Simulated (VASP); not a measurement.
# SiO2 (I-42d) in VASP: a series of runs, part 2 of 2

VASP 6.6.1. The steps go on from the part before.

## 3. Single point, r2SCAN (13.57 Å³/atom)

This run uses another cell than the first one, of 13.57 Å³/atom.

Contents of POSCAR:

```
SiO2
1.0
   -2.3635815652      2.3635815652      3.6431996167
    2.3635815652     -2.3635815652      3.6431996167
    2.3635815652      2.3635815652     -3.6431996167
Si O
2 4
Direct
    0.0000000000      0.0000000000      0.0000000000
    0.7500000000      0.2500000000      0.5000000000
    1.0038621315      0.6250000000      0.8788621315
    0.3750000000      0.2538621315      0.3788621315
    0.7461378685      0.1250000000      0.1211378685
    0.8750000000     -0.0038621315      0.6211378685
```

Contents of INCAR.step1:

```
PREC     = Accurate       # precision mode
ENCUT    = 520            # plane-wave cutoff, eV
ISMEAR   = 0              # smearing method
SIGMA    = 0.02           # smearing width, eV
LREAL    = F              # projectors in reciprocal space
LASPH    = T              # aspherical terms in the spheres
NELM     = 100            # most SCF steps
NBANDS   = 25             # bands
GGA      = PE             # functional
ALGO     = Normal         # electronic algorithm
EDIFF    = 1E-4           # SCF threshold, eV
LWAVE    = T              # write WAVECAR
LCHARG   = F              # write CHGCAR
```

Contents of INCAR.step2:

```
PREC     = Accurate       # precision mode
ENCUT    = 520            # plane-wave cutoff, eV
EDIFF    = 1E-6           # SCF threshold, eV
ISMEAR   = 0              # smearing method
SIGMA    = 0.02           # smearing width, eV
LREAL    = F              # projectors in reciprocal space
LASPH    = T              # aspherical terms in the spheres
NELM     = 100            # most SCF steps
ALGO     = Normal         # electronic algorithm
ISIF     = 2              # what is computed and relaxed
LWAVE    = F              # write WAVECAR
LCHARG   = F              # write CHGCAR
METAGGA  = R2SCAN         # meta-GGA
LMIXTAU  = T            
NBANDS   = 25             # bands
ISTART   = 1
```

Contents of KPOINTS:

```
regular mesh
0
Gamma
  8 8 8
```

Potentials or basis: VASP PAW PBE potentials, release 64 (Si, O).

Started as:

```
$ cat potpaw_PBE.64/Si/POTCAR potpaw_PBE.64/O/POTCAR > POTCAR
$ cp INCAR.step1 INCAR
$ mpirun -np 1 vasp_std > vasp.out
$ cp INCAR.step2 INCAR
$ mpirun -np 1 vasp_std > vasp.out
```

Wall time 5.6 min (1 thread of Intel Xeon Platinum 8488C (Sapphire Rapids), shared host); peak memory 0.3 GiB.

It converged, with:

```yaml
Free_energy: -59.5103 eV
Pressure: 2.8 GPa
Largest_force: 0.012 eV/Å
Band_gap_on_the_k_mesh: 6.92 eV
```

Forces on the atoms (eV/Å):
```
Si   0.000  0.000  0.000
Si   0.000  0.000  0.000
O    0.000  0.012  0.000
O    0.012  0.000  0.000
O    0.000 -0.012  0.000
O   -0.012  0.000  0.000
```

Levels at points of the mesh, in eV from the valence-band top:
```tsv
k point	band 12	band 13	band 14	band 15	band 16	band 17	band 18	band 19	band 20	band 21
(0.00, 0.00, 0.00)	-1.32	-1.25	-1.05	0.00	0.00	6.92	9.62	12.65	12.65	12.93
(0.50, 0.00, 0.00)	-1.43	-1.25	-0.65	-0.21	-0.20	9.53	10.21	11.04	11.37	12.41
(0.50, 0.50, 0.00)	-1.88	-0.71	-0.71	-0.19	-0.19	10.55	10.55	11.44	11.44	12.32
(0.50, 0.50, 0.50)	-1.89	-1.51	-1.51	-0.10	-0.10	10.05	10.05	10.64	10.64	13.68
```

Caveat: the PAW data sets were made with another functional, which shifts forces and pressure a little. A k mesh can miss the band edges.

## 4. Single point, r2SCAN (14.02 Å³/atom)

This run uses another cell than the first one, of 14.02 Å³/atom.

Contents of POSCAR:

```
SiO2
1.0
   -2.4010072434      2.4010072434      3.6468985013
    2.4010072434     -2.4010072434      3.6468985013
    2.4010072434      2.4010072434     -3.6468985013
Si O
2 4
Direct
    0.0000000000      0.0000000000      0.0000000000
    0.7500000000      0.2500000000      0.5000000000
    0.9939483662      0.6250000000      0.8689483662
    0.3750000000      0.2439483662      0.3689483662
    0.7560516338      0.1250000000      0.1310516338
    0.8750000000      0.0060516338      0.6310516338
```

Contents of INCAR.step1:

```
SYSTEM = SiO2
PREC = Accurate
ENCUT = 520
ISMEAR = 0
SIGMA = 0.02
LREAL = .FALSE.
LASPH = .TRUE.
NELM = 80
NBANDS = 25
GGA = PE
ALGO = Normal
EDIFF = 1E-4
LWAVE = .TRUE.
LCHARG = .FALSE.
```

Contents of INCAR.step2:

```
SYSTEM = SiO2
PREC = Accurate
ENCUT = 520
EDIFF = 1E-6
ISMEAR = 0
SIGMA = 0.02
LREAL = .FALSE.
LASPH = .TRUE.
NELM = 80
ALGO = Normal
ISIF = 2
LWAVE = .FALSE.
LCHARG = .FALSE.
METAGGA = R2SCAN
LMIXTAU = .TRUE.
NBANDS = 25
ISTART = 1
```

Contents of KPOINTS:

```
regular mesh
0
G
  8 8 8
  0 0 0
```

Started as:

```
$ cat potpaw_PBE.64/Si/POTCAR potpaw_PBE.64/O/POTCAR > POTCAR
$ cp INCAR.step1 INCAR
$ mpirun -np 1 vasp_std > vasp.out
$ cp INCAR.step2 INCAR
$ mpirun -np 1 vasp_std > vasp.out
```

Run time: 5.1 min. Hardware: 1 thread of Intel Xeon Platinum 8488C (Sapphire Rapids), shared host; peak memory 0.3 GiB.

Results (log left out):

```
Free energy            : -59.5505 eV
Pressure               : 1.8 GPa
Largest force          : 0.008 eV/Å
Band gap on the k mesh : 6.80 eV
```

Forces in eV/Å, atoms in the order of the input:
```
Si   0.000  0.000  0.000
Si   0.000  0.000  0.000
O    0.000  0.008  0.000
O    0.008  0.000  0.000
O    0.000 -0.008  0.000
O   -0.008  0.000  0.000
```

Stress tensor (GPa, compression positive):
```
1.81 0.00 0.00
0.00 1.81 0.00
0.00 0.00 1.74
```

Levels at points of the mesh, in eV from the valence-band top:
```
           k point  band 14  band 15  band 16  band 17  band 18  band 19
(0.00, 0.00, 0.00)    -0.94     0.00     0.00     6.80     9.66    12.52
(0.50, 0.00, 0.00)    -0.70    -0.31    -0.19     9.37    10.00    10.88
(0.50, 0.50, 0.00)    -0.81    -0.24    -0.24    10.32    10.32    11.34
(0.50, 0.50, 0.50)    -1.51    -0.17    -0.17     9.91     9.91    10.79
```

Caveat: the PAW data sets were made with another functional, which shifts forces and pressure a little. A k mesh can miss the band edges.

## 5. Single point, r2SCAN (14.46 Å³/atom)

This run uses another cell than the first one, of 14.46 Å³/atom.

Contents of POSCAR:

```
SiO2
1.0
   -2.4379842320      2.4379842320      3.6499987245
    2.4379842320     -2.4379842320      3.6499987245
    2.4379842320      2.4379842320     -3.6499987245
Si O
2 4
Direct
    0.0000000000      0.0000000000      0.0000000000
    0.7500000000      0.2500000000      0.5000000000
    0.9836992899      0.6250000000      0.8586992899
    0.3750000000      0.2336992899      0.3586992899
    0.7663007101      0.1250000000      0.1413007101
    0.8750000000      0.0163007101      0.6413007101
```

Contents of INCAR.step1:

```
  PREC = Accurate
  ENCUT = 520
  ISMEAR = 0
  SIGMA = 0.02
  LREAL = F
  LASPH = T
  NELM = 60
  NBANDS = 25
  GGA = PE
  ALGO = Normal
  EDIFF = 1E-4
  LWAVE = T
  LCHARG = F
```

Contents of INCAR.step2:

```
  PREC = Accurate
  ENCUT = 520
  EDIFF = 1E-7
  ISMEAR = 0
  SIGMA = 0.02
  LREAL = F
  LASPH = T
  NELM = 60
  ALGO = Normal
  ISIF = 2
  LWAVE = F
  LCHARG = F
  METAGGA = R2SCAN
  LMIXTAU = T
  NBANDS = 25
  ISTART = 1
```

Contents of KPOINTS:

```
regular mesh
0
Gamma
  8 8 8
```

Started as:

```
$ cat potpaw_PBE.64/Si/POTCAR potpaw_PBE.64/O/POTCAR > POTCAR
$ cp INCAR.step1 INCAR
$ mpirun -np 1 vasp_std > vasp.out
$ cp INCAR.step2 INCAR
$ mpirun -np 1 vasp_std > vasp.out
```

It took 6.3 min on 1 thread of Intel Xeon Platinum 8488C (Sapphire Rapids), shared host; peak memory 0.3 GiB.

Results (log left out):

* Free energy: -59.5760 eV
* Pressure: 1.0 GPa
* Largest force: 0.006 eV/Å
* Band gap on the k mesh: 6.67 eV

Forces in eV/Å, atoms in the order of the input:
```
Si   0.000  0.000  0.000
Si   0.000  0.000  0.000
O    0.000  0.006  0.000
O    0.006  0.000  0.000
O    0.000 -0.006  0.000
O   -0.006  0.000  0.000
```

Levels at points of the mesh, in eV from the valence-band top:
| k point | band 13 | band 14 | band 15 | band 16 | band 17 | band 18 | band 19 | band 20 |
| --- | --- | --- | --- | --- | --- | --- | --- | --- |
| (0.00, 0.00, 0.00) | -1.47 | -0.82 | 0.00 | 0.00 | 6.67 | 9.69 | 12.11 | 12.16 |
| (0.50, 0.00, 0.00) | -1.42 | -0.75 | -0.40 | -0.17 | 9.22 | 9.80 | 10.70 | 11.24 |
| (0.50, 0.50, 0.00) | -0.90 | -0.90 | -0.29 | -0.29 | 10.09 | 10.09 | 11.27 | 11.27 |
| (0.50, 0.50, 0.50) | -1.51 | -1.51 | -0.25 | -0.25 | 9.77 | 9.77 | 10.96 | 10.96 |

Caveat: the PAW data sets were made with another functional, which shifts forces and pressure a little.

## 6. Overview

| cell | gap on the mesh (eV) | pressure (GPa) | largest force (eV/Å) |
| --- | --- | --- | --- |
| a = 4.905 Å, angles 123.4, 123.4, 84.2°, 6 atoms, atomic positions A | 7.06 | 3.8 | 0.01 |
| a = 4.944 Å, angles 122.9, 122.9, 85.1°, 6 atoms, atomic positions B | 6.92 | 2.8 | 0.01 |
| a = 4.983 Å, angles 122.4, 122.4, 85.9°, 6 atoms, atomic positions C | 6.80 | 1.8 | 0.01 |
| a = 5.021 Å, angles 121.9, 121.9, 86.7°, 6 atoms, atomic positions D | 6.67 | 1.0 | 0.01 |

Alike in all rows: task single point; level r2SCAN; potentials or basis VASP PAW PBE potentials, release 64 (Si, O); no spin polarisation; k mesh 8 × 8 × 8; cutoff (eV) 520; smearing gaussian 0.02 eV.

Caveats: the PAW data sets were made with another functional, which shifts forces and pressure a little; the cell stands under pressure (at least some runs).

Absolute energies hang on the potentials; compare differences alone.
